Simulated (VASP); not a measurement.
# ZnO (P6_3mc) in VASP: vibrations by perturbation theory with PBE

Aim: the vibrations by perturbation theory of ZnO with PBE.

All numbers are computed with VASP 6.6.1; they aren't measurements. Logs are shortened: lines on timing, memory, paths and dates and some standing lists are left out, and cuts for length are marked.

### 1 The cell of the first run

Symmetry: P6_3mc, No. 186, hexagonal system. The conventional cell has a = 3.279 Å, b = 3.279 Å, c = 5.293 Å, α = 90.00°, β = 90.00°, γ = 120.00°. Zn (site symmetry 3m) has 4 O at 2.00 to 2.01 Å within 2.6 Å. O (site symmetry 3m) has 4 Zn at 2.00 to 2.01 Å within 2.6 Å.

### 2 Vibrations by perturbation theory, PBE

The input, INCAR:

```
ALGO = Normal
EDIFF = 1E-8
ENCUT = 520
GGA = PE
IBRION = 8
ISIF = 2
ISMEAR = 0
LASPH = T
LCHARG = F
LEPSILON = T
LREAL = F
LWAVE = F
NBANDS = 26
NELM = 100
NSW = 1
PREC = Accurate
SIGMA = 0.01
```

The input, KPOINTS:

```
k-points
0
Gamma
  12 12 6
```

The input, POSCAR:

```
ZnO
1.0
    3.2793906907      0.0000000000      0.0000000000
   -1.6396953453      2.8400356471      0.0000000000
    0.0000000000      0.0000000000      5.2932331946
Zn O
2 2
Direct
    0.6666666667      0.3333333333      0.5006044163
    0.3333333333      0.6666666667      0.0006044163
    0.6666666667      0.3333333333      0.8797055837
    0.3333333333      0.6666666667      0.3797055837
```

Potentials or basis: VASP PAW PBE potentials, release 64 (Zn, O).

Run with:

```
> cat potpaw_PBE.64/Zn/POTCAR potpaw_PBE.64/O/POTCAR > POTCAR
> mpirun -np 1 vasp_std > vasp.out
```

OUTCAR:

```text
EDIFF = 1E-8
   ENCUT = 520
   GGA = PE
   IBRION = 8
   ISIF = 2
   ISMEAR = 0
   LASPH = T
   LEPSILON = T
   LREAL = F
   NELM = 100
   NSW = 1
   PREC = Accurate

 ion  position               nearest neighbor table
   1  0.667  0.333  0.501-   4 2.00   4 2.00   4 2.00   3 2.01
   2  0.333  0.667  0.001-   3 2.00   3 2.00   3 2.00   4 2.01
   3  0.667  0.333  0.880-   2 2.00   2 2.00   2 2.00   1 2.01
   4  0.333  0.667  0.380-   1 2.00   1 2.00   1 2.00   2 2.01

  LATTYP: Found a hexagonal cell.
 ALAT       =     3.2793906907
 C/A-ratio  =     1.6140904497

  Lattice vectors:

 A1 = (   3.2793906907,   0.0000000000,   0.0000000000)
 A2 = (  -1.6396953453,   2.8400356471,   0.0000000000)
 A3 = (   0.0000000000,   0.0000000000,   5.2932331946)

Analysis of symmetry for initial positions (statically):
=====================================================================
 Subroutine PRICEL returns:
 Original cell was already a primitive cell.

 Routine SETGRP: Setting up the symmetry group for a
 hexagonal supercell.

 Subroutine GETGRP returns: Found 12 space group operations
 (whereof  6 operations were pure point group operations)
 out of a pool of 24 trial point group operations.

The static configuration has the point symmetry C_3v.
 The point group associated with its full space group is C_6v.

Analysis of symmetry for dynamics (positions and initial velocities):
=====================================================================
 Subroutine PRICEL returns:
 Original cell was already a primitive cell.

 Routine SETGRP: Setting up the symmetry group for a
 hexagonal supercell.

 Subroutine GETGRP returns: Found 12 space group operations
 (whereof  6 operations were pure point group operations)
 out of a pool of 24 trial point group operations.

The dynamic configuration has the point symmetry C_3v.
 The point group associated with its full space group is C_6v.

 Subroutine INISYM returns: Found 12 space group operations
 (whereof  6 operations are pure point group operations),
 and found     1 'primitive' translations

----------------------------------------------------------------------------------------

                                     Primitive cell

  volume of cell :      49.2990

  direct lattice vectors                    reciprocal lattice vectors
     3.279390691  0.000000000  0.000000000     0.304934695  0.176054128  0.000000000
    -1.639695345  2.840035647  0.000000000     0.000000000  0.352108256  0.000000000
     0.000000000  0.000000000  5.293233195     0.000000000  0.000000000  0.188920451

  length of vectors
     3.279390691  3.279390691  5.293233195     0.352108256  0.352108256  0.188920451

  position of ions in fractional coordinates (direct lattice)
     0.666666667  0.333333333  0.500604416
     0.333333333  0.666666667  0.000604416
     0.666666667  0.333333333  0.879705584
     0.333333333  0.666666667  0.379705584

  ion indices of the primitive-cell ions
   primitive index   ion index
                 1           1
                 2           2
                 3           3
                 4           4

[... 886 lines left out ...]
[... ionic steps 4 to 9 ...]

--------------------------------------- Ionic step       10  -------------------------------------------

------------------------ aborting loop because EDIFF is reached ----------------------------------------

[... ionic steps 11 to 11 ...]

--------------------------------------- Ionic step       12  -------------------------------------------

 Free energy of the ion-electron system (eV)
  ---------------------------------------------------
  ---------------------------------------------------
  free energy    TOTEN  =        -0.37801631 eV

  energy without entropy =       -0.37801631

------------------------ aborting loop because EDIFF is reached ----------------------------------------

 INTERNAL STRAIN TENSOR  FOR ION    3  DIRECTION 3   (eV/Angst):
 -----------------------------------------------------------------------------
     3.94920  0.00000 -0.00000
     0.00000  3.94920  0.00000
    -0.00000  0.00000 -7.79188

 MACROSCOPIC STATIC DIELECTRIC TENSOR (including local field effects in DFT)
 ------------------------------------------------------
           5.588195     0.000000     0.000000
           0.000000     5.588195    -0.000000
           0.000000     0.000000     5.590351
 ------------------------------------------------------

 PIEZOELECTRIC TENSOR (including local field effects)  for field in x, y, z        (e  Angst)
          XX          YY          ZZ          XY          YZ          ZX
  --------------------------------------------------------------------------------
  x     0.00000     0.00000     0.00000    -0.00000     0.00000     1.26680
  y     0.00000    -0.00000    -0.00000     0.00000     1.26679     0.00000
  z     1.20730     1.20730    -2.42770     0.00000    -0.00000     0.00000

 PIEZOELECTRIC TENSOR (including local field effects)  for field in x, y, z        (C/m^2)
          XX          YY          ZZ          XY          YZ          ZX
  --------------------------------------------------------------------------------
  x     0.00000     0.00000     0.00000    -0.00000     0.00000     0.41170
  y     0.00000    -0.00000    -0.00000     0.00000     0.41170     0.00000
  z     0.39236     0.39236    -0.78898     0.00000    -0.00000     0.00000

 BORN EFFECTIVE CHARGES (including local field effects) (in |e|, cummulative output)
 ---------------------------------------------------------------------------------
 ion    1
    1     2.13467     0.00000     0.00000
    2     0.00000     2.13467     0.00000
    3    -0.00000     0.00000     2.18982
 ion    2
    1     2.13467     0.00000     0.00000
    2     0.00000     2.13467    -0.00000
    3     0.00000     0.00000     2.18982
 ion    3
    1    -2.13467    -0.00000     0.00000
    2    -0.00000    -2.13467     0.00000
    3    -0.00000    -0.00000    -2.18982
 ion    4
    1    -2.13467    -0.00000     0.00000
    2    -0.00000    -2.13467     0.00000
    3    -0.00000     0.00000    -2.18982

 INTERNAL STRAIN TENSOR FOR ION    4 for displacements in x,y,z  (eV/Angst):
          X           Y           Z          XY          YZ          ZX
  --------------------------------------------------------------------------------
  x    -0.00000     0.00000    -0.00000    -7.24131     0.00000     3.82443
  y    -7.24131     7.24131     0.00000     0.00000     4.13268     0.00000
  z     3.94920     3.94920    -7.79188     0.00000     0.00000    -0.00000

 SECOND DERIVATIVES (NOT SYMMETRIZED)
 ------------------------------------
               1X          1Y          1Z          2X          2Y          2Z          3X          3Y          3Z          4X          4Y          4Z
  1X    -6.927679   -0.000000   -0.000000    0.289784    0.000000    0.000000    0.110090    0.000000    0.000000    6.527805    0.000000    0.000000
  1Y    -0.000000   -6.927679    0.000000    0.000000    0.289784    0.000000    0.000000    0.110090   -0.000000    0.000000    6.527805    0.000000
  1Z     0.000000    0.000000  -10.640265    0.000000    0.000000    4.710892    0.000000    0.000000    4.374765   -0.000000   -0.000000    1.554608
  2X     0.289784    0.000000   -0.000000   -6.927679   -0.000000    0.000000    6.527805    0.000000    0.000000    0.110090    0.000000   -0.000000
  2Y     0.000000    0.289784   -0.000000   -0.000000   -6.927679    0.000000    0.000000    6.527805    0.000000    0.000000    0.110090    0.000000
  2Z     0.000000    0.000000    4.710892   -0.000000   -0.000000  -10.640265    0.000000    0.000000    1.554608   -0.000000    0.000000    4.374765
  3X     0.102412    0.000000    0.000000    6.528297    0.000000    0.000000   -7.517572   -0.000000    0.000000    0.886863    0.000000    0.000000
  3Y     0.000000    0.102412    0.000000    0.000000    6.528297    0.000000   -0.000000   -7.517572    0.000000    0.000000    0.886863    0.000000
  3Z     0.000000   -0.000000    4.383873    0.000000    0.000000    1.517990   -0.000000   -0.000000  -10.647287   -0.000000   -0.000000    4.745425
  4X     6.528297    0.000000    0.000000    0.102412    0.000000   -0.000000    0.886863    0.000000    0.000000   -7.517572   -0.000000   -0.000000
  4Y     0.000000    6.528297   -0.000000    0.000000    0.102412   -0.000000    0.000000    0.886863   -0.000000   -0.000000   -7.517572   -0.000000
  4Z    -0.000000    0.000000    1.517990    0.000000    0.000000    4.383873    0.000000    0.000000    4.745425    0.000000    0.000000  -10.647287

 Eigenvectors and eigenvalues of the dynamical matrix
 ----------------------------------------------------

   1 f  =   15.416974 THz    96.867707 2PiTHz  514.254911 cm-1    63.759454 meV
             X         Y         Z           dx          dy          dz
      1.639695  0.946679  2.649816     0.000000   -0.000000    0.083652
     -0.000000  1.893357  0.003199    -0.000000    0.000000   -0.083652
      1.639695  0.946679  4.656487     0.000000   -0.000000   -0.702141
     -0.000000  1.893357  2.009870    -0.000000    0.000000    0.702141
[... 71 lines left out ...]
  12 f/i=    0.009807 THz     0.061619 2PiTHz    0.327127 cm-1     0.040559 meV
             X         Y         Z           dx          dy          dz
      1.639695  0.946679  2.649816     0.000000    0.000000    0.633514
     -0.000000  1.893357  0.003199     0.000000    0.000000    0.633514
      1.639695  0.946679  4.656487     0.000000    0.000000    0.314102
     -0.000000  1.893357  2.009870     0.000000    0.000000    0.314102

--------------------------------------------------------------------------------------------------------

 MACROSCOPIC STATIC DIELECTRIC TENSOR IONIC CONTRIBUTION
 ------------------------------------------------------
           5.042259     0.000000     0.000000
           0.000000     5.042259     0.000000
           0.000000     0.000000     5.950769
 ------------------------------------------------------

 ELASTIC MODULI CONTR FROM IONIC RELAXATION (kBar)
 Direction    XX          YY          ZZ          XY          YZ          ZX
 --------------------------------------------------------------------------------
 XX        -586.0385    241.8919    337.9283     -0.0000      0.0000      0.0000
 YY         241.8919   -586.0385    337.9283     -0.0000      0.0000     -0.0000
 ZZ         337.9283    337.9283   -663.6448      0.0000      0.0000      0.0000
 XY          -0.0000     -0.0000      0.0000   -413.9652      0.0000     -0.0000
 YZ          -0.0000      0.0000      0.0000      0.0000   -153.6443     -0.0000
 ZX           0.0000     -0.0000      0.0000      0.0000     -0.0000   -147.6565
 --------------------------------------------------------------------------------

 PIEZOELECTRIC TENSOR IONIC CONTR  for field in x, y, z        (C/m^2)
          XX          YY          ZZ          XY          YZ          ZX
  --------------------------------------------------------------------------------
  x     0.00000    -0.00000     0.00000     0.00000    -0.00000    -0.81192
  y     0.00000    -0.00000     0.00000     0.00000    -0.82822    -0.00000
  z    -0.95217    -0.95217     1.86994    -0.00000    -0.00000    -0.00000
```

Wall time 22 min (1 thread of Intel Xeon 8259CL, shared host); peak memory 1.1 GiB.

Results:

```
Electronic dielectric tensor (diagonal)                 : 5.59
Born charges (mean of the diagonal)                     : Zn +2.15; O -2.15 e
Highest phonon frequency at Γ, LO-TO splitting left out : 514 cm⁻¹
```

Phonon frequencies in cm⁻¹ (negative: imaginary):
```
              q point                              frequencies
(0.000, 0.000, 0.000)  0 0 0 91 91 247 354 375 375 406 406 514
```

Electronic dielectric tensor:
```
5.59 0.00 0.00
0.00 5.59 0.00
0.00 0.00 5.59
```

Born effective charge tensors (e):
atom 1, Zn
```
2.13 0.00 0.00
0.00 2.13 0.00
0.00 0.00 2.19
```
atom 2, Zn
```
2.13 0.00 0.00
0.00 2.13 0.00
0.00 0.00 2.19
```
atom 3, O
```
-2.13  0.00  0.00
 0.00 -2.13  0.00
 0.00  0.00 -2.19
```
atom 4, O
```
-2.13  0.00  0.00
 0.00 -2.13  0.00
 0.00  0.00 -2.19
```
